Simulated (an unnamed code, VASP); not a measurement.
## C: VASP beside the unnamed code

INCAR

```
SYSTEM = C
ALGO = Normal
EDIFF = 1E-6
ENCUT = 520
GGA = PE
ISIF = 2
ISMEAR = 0
IVDW = 12
LASPH = .True.
LCHARG = .False.
LREAL = .False.
LWAVE = .False.
NBANDS = 11
NELM = 80
PREC = Accurate
SIGMA = 0.15
```

The input KPOINTS:

```
k-points
0
Gamma
  21 21 12
  0 0 0
```

POSCAR

```
C
1.0
    2.4235002309      0.0000000000      0.0000000000
   -1.2117501155      2.0988127660      0.0000000000
    0.0000000000      0.0000000000      3.5123178780
C
2
Direct
    0.3380183630      0.6760367259      0.0000000000
    0.6619816370      0.3239632741      0.0000000000
```

Input for the unnamed code:

```yaml
crystal:
  lattice:
    - [2.4235002309, 0.0, 0.0]
    - [-1.2117501155, 2.098812766, 0.0]
    - [0.0, 0.0, 3.512317878]
  atoms:
    - { symbol: C, position: [0.338018363, 0.6760367259, 0.0] }
    - { symbol: C, position: [0.661981637, 0.3239632741, 0.0] }
basis:
  ecutwfc: 520.0
kpoints:
  mp_grid: { grid: [21, 21, 12] }
hamiltonian:
  xc: pbe
  pseudopotentials: { kind: paw, paw: { folder: soft_1 } }
  dispersion: d3bj
scf:
  occupations: { method: gaussian, width: 0.15 }
output:
  forces: true
  stress: true
  eigenvalues: true
```

Change from the starting cell: mode 6 frozen in at +0.020 Å, equal normal strain along x, y and z -0.0167.

Alike in both runs: task single point; functional PBE; dispersion D3(BJ); k mesh 21 × 21 × 12; occupations gaussian, width 0.15 eV; no spin polarisation.

|  | VASP | unnamed code |
| --- | --- | --- |
| version | VASP 6.6.1 | unnamed code |
| potentials or method | VASP PAW PBE potentials, release 64 (C) | scalar-relativistic, plane waves, PAW |
| plane-wave cutoff (eV) | 520 | 520 |
| valence electrons in the cell | 8 | 8 |

|  | VASP | unnamed code | unnamed code less VASP |
| --- | --- | --- | --- |
| gap on the k mesh at the Fermi level (eV) | none | none | - |
| pressure (GPa) | 16.6 | 16.2 | -0.43 |
| traceless stress, the component that is largest in VASP (GPa) | -16.30 | -15.77 | +0.527 |
| rms of the force components (eV/Å) | 1.460 | 1.460 | +0.0003 |

Atom by atom the forces differ by 0.000 eV/Å (rms over components). A gap of «none» marks a metal or a gap that the smearing closes.

Time and hardware:

|  | VASP | unnamed code |
| --- | --- | --- |
| wall time | not given | 18 s |
| run on | 1 core | 1 thread |
| processor | Intel Xeon Platinum 8559C (Emerald Rapids) | Arm Neoverse N1 |
| launch command | `mpirun -np 1 vasp_std > vasp.out` | `dft run input.yaml --threads 1 --pin off --max-ram 2048MiB --backend cpu --events-out ev --progress --plain --runs-dir out` |

Each time is that of a single run on a host shared with other jobs, which can slow it. A time includes anything else that the run computed. The unnamed code was a development build. These times show the scale of the cost.
